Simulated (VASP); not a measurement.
# Lu (Pm-3m) in VASP: single point with PBEsol

Aim: the single point of Lu with PBEsol.

All numbers are computed with VASP 6.6.1; they aren't measurements. Logs are shortened: lines on timing, memory, paths and dates and some standing lists are left out, and cuts for length are marked.

## 1. The cell of the first run

It takes space group Pm-3m (No. 221, cubic). Conventional cell: a = 3.128 Å, b = 3.128 Å, c = 3.128 Å, α = 90.00°, β = 90.00°, γ = 90.00°. Lu (site symmetry m-3m) has 6 Lu at 3.13 Å within 4.1 Å.

This isn't the form of Lu at room conditions, which is hcp.

## 2. Single point, PBEsol

The input, INCAR:

```
  PREC = Accurate
  ENCUT = 520
  EDIFF = 1E-7
  ISMEAR = -1
  SIGMA = 0.13605693000000002
  LREAL = F
  LASPH = T
  NELM = 100
  ALGO = Normal
  ISIF = 2
  LWAVE = F
  LCHARG = F
  GGA = PS
  NBANDS = 18
```

The input, KPOINTS:

```
Automatic mesh
0
Gamma
  11 11 11
```

The input, POSCAR:

```
Lu
1.0
    3.1281514874      0.0000000000      0.0000000000
    0.0000000000      3.1281514874      0.0000000000
    0.0000000000      0.0000000000      3.1281514874
Lu
1
Direct
    0.0000000000      0.0000000000      0.0000000000
```

Potentials or basis: VASP PAW PBE potentials, release 64 (Lu).

Started as:

```bash
$ cat potpaw_PBE.64/Lu/POTCAR > POTCAR
$ mpirun -np 1 vasp_std > vasp.out
```

OUTCAR:

```text
PREC = Accurate
   ENCUT = 520
   EDIFF = 1E-7
   ISMEAR = -1
   LREAL = F
   LASPH = T
   NELM = 100
   ISIF = 2
   GGA = PS

 ion  position               nearest neighbor table
   1  0.000  0.000  0.000-

  LATTYP: Found a simple cubic cell.
 ALAT       =     3.1281514874

  Lattice vectors:

 A1 = (   3.1281514874,   0.0000000000,   0.0000000000)
 A2 = (   0.0000000000,   3.1281514874,   0.0000000000)
 A3 = (   0.0000000000,   0.0000000000,   3.1281514874)

Analysis of symmetry for initial positions (statically):
=====================================================================
 Subroutine PRICEL returns:
 Original cell was already a primitive cell.

 Routine SETGRP: Setting up the symmetry group for a
 simple cubic supercell.

 Subroutine GETGRP returns: Found 48 space group operations
 (whereof 48 operations were pure point group operations)
 out of a pool of 48 trial point group operations.

The static configuration has the point symmetry O_h .

Analysis of symmetry for dynamics (positions and initial velocities):
=====================================================================
 Subroutine PRICEL returns:
 Original cell was already a primitive cell.

 Routine SETGRP: Setting up the symmetry group for a
 simple cubic supercell.

 Subroutine GETGRP returns: Found 48 space group operations
 (whereof 48 operations were pure point group operations)
 out of a pool of 48 trial point group operations.

The dynamic configuration has the point symmetry O_h .

 Subroutine INISYM returns: Found 48 space group operations
 (whereof 48 operations are pure point group operations),
 and found     1 'primitive' translations

----------------------------------------------------------------------------------------

                                     Primitive cell

  volume of cell :      30.6100

  direct lattice vectors                    reciprocal lattice vectors
     3.128151487  0.000000000  0.000000000     0.319677613  0.000000000  0.000000000
     0.000000000  3.128151487  0.000000000     0.000000000  0.319677613  0.000000000
     0.000000000  0.000000000  3.128151487     0.000000000  0.000000000  0.319677613

  length of vectors
     3.128151487  3.128151487  3.128151487     0.319677613  0.319677613  0.319677613

  position of ions in fractional coordinates (direct lattice)
     0.000000000  0.000000000  0.000000000

  ion indices of the primitive-cell ions
   primitive index   ion index
                 1           1
[... 68 lines left out ...]
   LSORBIT =      F    spin-orbit coupling
   LASPH  =      T    aspherical Exc in radial PAW
   ENCUT  =  520.0 eV  38.22 Ry    6.18 a.u.   5.82  5.82  5.82*2*pi/ulx,y,z
   NELM   =    100;   NELMIN=  2; NELMDL= -5     # of ELM steps
   EDIFF  = 0.1E-06   stopping-criterion for ELM
   LREAL  =      F    real-space projection
   EDIFFG = 0.1E-05   stopping-criterion for IOM
   NSW    =      0    number of steps for IOM
   IBRION =     -1    ionic relax: 0-MD 1-quasi-New 2-CG
   NFREE  =      0    steps in history (QN), initial steepest desc. (CG)
   ISIF   =      2    stress and relaxation
   ISYM   =      2    0-nonsym 1-usesym 2-fastsym
   POTIM  = 0.5000    time-step for ionic-motion
   TEBEG  =    0.0;   TEEND  =   0.0 temperature during run
   PSTRESS=    0.0 pullay stress
   NELECT =      25.0000    total number of electrons
   NUPDOWN=      -1.0000    fix difference up-down
   EMIN   =  10.00;   EMAX   =-10.00  energy-range for DOS
   EFERMI =   0.00;   METHOD = LEGACY
   ISMEAR =    -1;   SIGMA  =   0.14  broadening in eV -4-tet -1-fermi 0-gaus
   EFERMI_NEDOS =   21; number of points for ismear=-14 and -15
   IALGO  =     38    algorithm
   IMIX   =      4    mixing-type and parameters
     AMIX     =   0.40;   BMIX     =  1.00
     AMIX_MAG =   1.60;   BMIX_MAG =  1.00
  volume/ion in A,a.u.               =      30.61       206.57
  Fermi-wavevector in a.u.,A,eV,Ry     =   1.530266  2.891784 31.860972  2.341715
  Thomas-Fermi vector in A             =   2.637773
   LORBIT       =      0    0 simple, 1 ext, 2 COOP (PROOUT), +10 PAW based schemes
   GGA     = PS    functional components
   LHFCALC =     F    Hartree Fock is set to
   AEXX    =    0.0000 exact exchange contribution
   IVDW    =     0    specifies the selected vdW correction
   LEPSILON=     F    determine dielectric tensor
   LRPA    =     F    only Hartree local field effects (RPA)
 non-spin polarized calculation
  energy-cutoff  :      520.00
  volume of cell :       30.61
 maximum number of plane-waves:       840
 NGX is ok and might be reduce to    24

 number of electron      24.9999988 magnetization

 Free energy of the ion-electron system (eV)
  ---------------------------------------------------
  ext. energy  EPLUGINS =         0.00000000
  ---------------------------------------------------
  free energy    TOTEN  =        -4.13367279 eV

  energy without entropy =       -4.02396280  energy(sigma->0) =       -4.07881780

 E-fermi :   1.8241     XC(G=0): -10.4855

 val. band max:        1.8055385651   @ k =   0.3636   0.1818   0.0000
 cond. band min:       1.8249109681   @ k =   0.1818   0.0909   0.0909
 fundamental gap:      0.0193724030
 Fermi energy:         1.8240709439

 k-point     1 :       0.0000    0.0000    0.0000
  band No.  band energies     occupation
      1     -54.6934      2.00000
      2     -25.0473      2.00000
      3     -25.0473      2.00000
      4     -25.0473      2.00000
      5      -3.9599      2.00000
      6      -3.4201      2.00000
[... 481 lines left out ...]
      5      -3.4453      2.00000
      6      -3.4390      2.00000
[... 10 lines left out ...]
     17       7.7801      0.00000
     18      10.5054      0.00000

 [... further k-points ...]

------------------------ aborting loop because EDIFF is reached ----------------------------------------

  FORCE on cell =-STRESS in cart. coord.  units (eV):
  Direction    XX          YY          ZZ          XY          YZ          ZX
  --------------------------------------------------------------------------------------
  -------------------------------------------------------------------------------------
  Total        0.0388489      0.0388489      0.0388489     -0.0000000     -0.0000000      0.0000000
  in kB        2.0334153      2.0334153      2.0334153     -0.0000000     -0.0000000      0.0000000
  external PRESSURE =       2.0334153 kB  Pullay stress =       0.0000000 kB

 VOLUME and BASIS-vectors are now :
 -----------------------------------------------------------------------------
  energy-cutoff  :      520.00
  volume of cell :       30.61
      direct lattice vectors                 reciprocal lattice vectors
     3.128151487  0.000000000  0.000000000     0.319677613  0.000000000  0.000000000
     0.000000000  3.128151487  0.000000000     0.000000000  0.319677613  0.000000000
     0.000000000  0.000000000  3.128151487     0.000000000  0.000000000  0.319677613

 POSITION                                       TOTAL-FORCE (eV/Angst)
 -----------------------------------------------------------------------------------
      0.00000      0.00000      0.00000         0.000000      0.000000      0.000000
 -----------------------------------------------------------------------------------
    total drift:                                0.000000      0.000000      0.000000

  FREE ENERGIE OF THE ION-ELECTRON SYSTEM (eV)
  ---------------------------------------------------
  free  energy   TOTEN  =        -4.1336727939 eV

  energy  without entropy=       -4.0239627972  energy(sigma->0) =       -4.07881780
```

stdout:

```text
POSCAR found type information on POSCAR Lu
 POSCAR found :  1 types and       1 ions
 scaLAPACK will be used
 -----------------------------------------------------------------------------
|                                                                             |
|                                                                             |
|     You enforced a specific xc type in the INCAR file but a different       |
|     I HOPE YOU KNOW WHAT YOU ARE DOING!                                     |
|                                                                             |
 -----------------------------------------------------------------------------

 LDA part: xc-table for (Slater+PW92), standard interpolation
 POSCAR, INCAR and KPOINTS ok, starting setup
 FFT: planning ... GRIDC
 FFT: planning ... GRID_SOFT
 FFT: planning ... GRID
 WAVECAR not read
 entering main loop
```

Run time: 12 s. Hardware: 1 thread of Intel Xeon Platinum 8488C (Sapphire Rapids), shared host; peak memory 0.16 GiB.

Results:

```yaml
Free_energy: -4.1337 eV
Pressure: 0.2 GPa
Band_gap_on_the_k_mesh: zero (an odd number of electrons rules out a gap without spin polarisation)
```

Levels at points of the mesh, in eV from the Fermi level:
| k point | band 10 | band 11 | band 12 | band 13 | band 14 | band 15 |
| --- | --- | --- | --- | --- | --- | --- |
| (0.00, 0.00, 0.00) | -5.21 | -5.21 | -5.17 | -0.47 | -0.47 | 6.47 |

Caveat: the PAW data sets were made with another functional, which shifts forces and pressure a little; spin-orbit coupling is left out, which moves the levels of the heavy elements.
